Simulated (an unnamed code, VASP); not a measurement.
**One calculation of Mo, two programs**

```xyz
1
Lattice="-1.5750 1.5750 1.5750 1.5750 -1.5750 1.5750 1.5750 1.5750 -1.5750" Properties=species:S:1:pos:R:3 pbc="T T T"
Mo    0.0000    0.0000    0.0000
```

Alike in both runs: task relaxation of cell and atoms; functional LDA; k mesh 24 × 24 × 24; no spin polarisation.

|  | VASP | unnamed code |
| --- | --- | --- |
| version | VASP 6.6.1 | unnamed code |
| potentials or method | VASP PAW LDA potentials, release 64 (Mo_sv) | plane-wave PAW, scalar-relativistic |
| plane-wave cutoff (eV) | 600 | 420 |
| occupations | methfessel-paxton of order 1, width 0.1 eV | cold, width 0.1 eV |
| valence electrons in the cell | 14 | 14 |

The unnamed code gave:

* relaxed volume (Å³/atom): 15.06
* relaxed length of the cell vector where the two differ most in proportion (Å): 2.695

Q: What did VASP give for the same quantities?

A: Relaxed volume (Å³/atom): 15.12; relaxed length of the cell vector where the two differ most in proportion (Å): 2.698.

LDA's correlation is that of Perdew and Zunger in VASP and of Perdew and Wang (1992) in the unnamed code.

How long it took:

|  | VASP | unnamed code |
| --- | --- | --- |
| wall time | not given | 6 s |
| run on | 1 core | 4 threads |
| processor | Intel Xeon 6975P-C (Granite Rapids) | Intel Xeon at 2.7 GHz |
| launch command | `mpirun -np 1 vasp_std > vasp.out` | `dft run input.yaml --threads 4 --pin off --max-ram 10240MiB --backend cpu --events-out ev --progress --plain --runs-dir out` |

Each time is that of a single run on a shared host, so it is rough. The unnamed code's time covers its whole relaxation, of 5 steps. The unnamed code was a development build.
